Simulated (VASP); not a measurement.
A run of VASP 6.6.1 is set up as follows.

Contents of INCAR:

```
SYSTEM = Ni
ALGO = Normal
EDIFF = 1E-6
ENCUT = 600
GGA = PS
GGA_COMPAT = .FALSE.
ISIF = 2
ISMEAR = 0
ISPIN = 2
IVDW = 12
LASPH = .TRUE.
LCHARG = .TRUE.
LELF = .TRUE.
LMAXMIX = 4
LORBIT = 11
LREAL = .FALSE.
LVHAR = .TRUE.
LWAVE = .FALSE.
MAGMOM = 0.81
NBANDS = 15
NELM = 200
PREC = Accurate
SIGMA = 0.1
```

KPOINTS

```
k-points
0
G
  20 20 20
  0 0 0
```

Contents of POSCAR:

```
Ni
1.0
    0.0000000000      1.7149277270      1.7149277270
    1.7149277270      0.0000000000      1.7149277270
    1.7149277270      1.7149277270      0.0000000000
Ni
1
Direct
    0.0000000000      0.0000000000      0.0000000000
```

Potentials or basis: VASP PAW PBE potentials, release 64 (Ni).

The run is started by

```bash
$ cat potpaw_PBE.64/Ni/POTCAR > POTCAR
$ mpirun -np 1 vasp_std > vasp.out
```

Question: Estimate the site moments.

Answer: Ni +0.62 μB.

Question: Estimate the pressure.

Answer: -0.3 GPa.

Caveat: the PAW data sets were made with another functional, which shifts forces and pressure a little.

The PBEsol+D3(BJ) single point behind this took 69 s of wall time on one MPI rank of Intel Xeon (Emerald Rapids). The host was shared with other jobs, which can slow a run.
